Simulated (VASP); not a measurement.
Wanted: the native input for a VASP 6.6.1 run.

| Item | Value |
| --- | --- |
| Task | single point |
| Functional | PBEsol |
| Potentials or basis | VASP PAW PBE potentials, release 64 (W_sv, S) |
| Cutoff | 500 eV |
| k mesh | 6 × 6 × 2 |
| Occupations | gaussian, width 0.1 eV |
| Spin | no spin polarisation |
| Dipole correction | no |
| Further INCAR settings | ALGO = Normal; EDIFF = 1e-06; NBANDS = 35 |

The structure of WS2 lies in POSCAR:

```
WS2
1.0
    3.1423807438      0.0000000000      0.0000000000
   -1.5711903719      2.7213815525      0.0000000000
    0.0000000000      0.0000000000     12.5870393874
W S
2 4
Direct
    0.3333333333      0.6666666667      0.2500000000
    0.6666666667      0.3333333333      0.7500000000
    0.3333333333      0.6666666667      0.6251851734
    0.6666666667      0.3333333333      0.1251851734
    0.3333333333      0.6666666667      0.8748148266
    0.6666666667      0.3333333333      0.3748148266
```

These files were run (other wordings do the same):

INCAR

```
PREC = Accurate ; ENCUT = 500
EDIFF = 1E-6 ; ISMEAR = 0
SIGMA = 0.1 ; LREAL = False
LASPH = True ; NELM = 120
ALGO = Normal ; ISIF = 2
LWAVE = False ; LCHARG = False
GGA = PS ; NBANDS = 35
GGA_COMPAT = False
```

KPOINTS

```
regular mesh
0
Gamma
  6 6 2
```

Potentials or basis: VASP PAW PBE potentials, release 64 (W_sv, S).

Command:

```bash
$ cat potpaw_PBE.64/W_sv/POTCAR potpaw_PBE.64/S/POTCAR > POTCAR
$ mpirun -np 1 vasp_std > vasp.out
```

Results of the run:

| Quantity | Value |
| --- | --- |
| Pressure | 0.2 GPa |
| Largest force | 0.025 eV/Å |
| Band gap on the k mesh | 1.07 eV (least direct gap 1.88 eV) |

Caveat: the PAW data sets were made with another functional, which shifts forces and pressure a little; spin-orbit coupling is left out, which moves the levels of the heavy elements; this functional lacks dispersion, which binds layers or chains, so the pressure and a relaxed spacing across them are unreliable.

It took 44 s on 1 thread of Intel Xeon 8481C (shared host), peak memory 0.24 GiB.
